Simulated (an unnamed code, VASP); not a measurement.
**CdSiAg2Te4: VASP beside the unnamed code**

Contents of POSCAR:

```
CdSiAg2Te4
1.0
   -3.2318413045      3.2318413045      6.2374962974
    3.2318413045     -3.2318413045      6.2374962974
    3.2318413045      3.2318413045     -6.2374962974
Ag Cd Si Te
2 1 1 4
Direct
    0.0000000000      0.0000000000      0.0000000000
    0.7500000000      0.2500000000      0.5000000000
    0.2500000000      0.7500000000      0.5000000000
    0.5000000000      0.5000000000      0.0000000000
    0.1483411046      0.6099192253      0.9922274374
    0.3900807747      0.3823082121      0.5384218793
    0.6176917879      0.1561136672      0.0077725626
    0.8438863328      0.8516588954      0.4615781207
```

Contents of INCAR.step1:

```
PREC = Accurate
ENCUT = 520
ISMEAR = 0
SIGMA = 0.01
LREAL = False
LASPH = True
NELM = 60
NBANDS = 41
GGA = PE
ALGO = Normal
EDIFF = 1E-4
LWAVE = True
LCHARG = False
```

Contents of INCAR.step2:

```
PREC = Accurate
ENCUT = 520
EDIFF = 1E-6
ISMEAR = 0
SIGMA = 0.01
LREAL = False
LASPH = True
NELM = 60
ALGO = Normal
ISIF = 2
LWAVE = False
LCHARG = False
METAGGA = R2SCAN
LMIXTAU = True
NBANDS = 41
ISTART = 1
```

Contents of KPOINTS:

```
Automatic mesh
0
Gamma
  6 6 6
```

Input for the unnamed code:

```yaml
crystal:
  lattice:
    - [-3.2318413045, 3.2318413045, 6.2374962974]
    - [3.2318413045, -3.2318413045, 6.2374962974]
    - [3.2318413045, 3.2318413045, -6.2374962974]
  atoms:
    - { symbol: Ag, position: [0.0, 0.0, 0.0] }
    - { symbol: Ag, position: [0.75, 0.25, 0.5] }
    - { symbol: Cd, position: [0.25, 0.75, 0.5] }
    - { symbol: Si, position: [0.5, 0.5, 0.0] }
    - { symbol: Te, position: [0.1483411046, 0.6099192253, 0.9922274374] }
    - { symbol: Te, position: [0.3900807747, 0.3823082121, 0.5384218793] }
    - { symbol: Te, position: [0.6176917879, 0.1561136672, 0.0077725626] }
    - { symbol: Te, position: [0.8438863328, 0.8516588954, 0.4615781207] }
kpoints:
  mp_grid: { grid: [6, 6, 6] }
hamiltonian:
  xc: r2scan
scf:
  occupations: { method: fixed }
  n_extra_bands: 6
output:
  forces: true
  stress: true
  eigenvalues: true
```

Alike in both runs: task single point; functional r2SCAN; k mesh 6 × 6 × 6; no spin polarisation.

|  | VASP | unnamed code |
| --- | --- | --- |
| version | VASP 6.6.1 | unnamed code |
| potentials or method | VASP PAW PBE potentials, release 64 (Ag, Cd, Si, Te) | plane waves, PAW |
| plane-wave cutoff (eV) | 520 | 500 |
| occupations | gaussian, width 0.01 eV | fixed |
| valence electrons in the cell | 62 | 126 |

VASP gave:

| Item | Value |
| --- | --- |
| gap on the k mesh at the Fermi level (eV) | 0.88 |
| pressure (GPa) | -1.3 |
| rms of the force components (eV/Å) | 0.029 |

Task: Estimate the unnamed code's values.

Result: gap on the k mesh at the Fermi level (eV): 0.89; pressure (GPa): -1.3; rms of the force components (eV/Å): 0.035.

VASP's potentials were made for PBE, not for r2SCAN. Atom by atom the forces differ by 0.010 eV/Å (rms over components). VASP's potentials hold 62 valence electrons a cell and the unnamed code's 126, so a difference there can come from the potentials and not from the codes.

Neither program's run includes spin-orbit coupling.

Cost of the runs:

|  | VASP | unnamed code |
| --- | --- | --- |
| wall time | not given | 79 s |
| run on | 1 core | 2 threads |
| processor | Intel Xeon 8259CL | Arm Neoverse V1 |
| launch command | `mpirun -np 1 vasp_std > vasp.out` | `dft run input.yaml --threads 2 --pin off --max-ram 3686MiB --backend cpu --events-out ev --progress --plain --runs-dir out` |

Each run was timed once on a host shared with other jobs, which can slow it. A time includes anything else that the run computed. The unnamed code was a development build. These times show the scale of the cost.
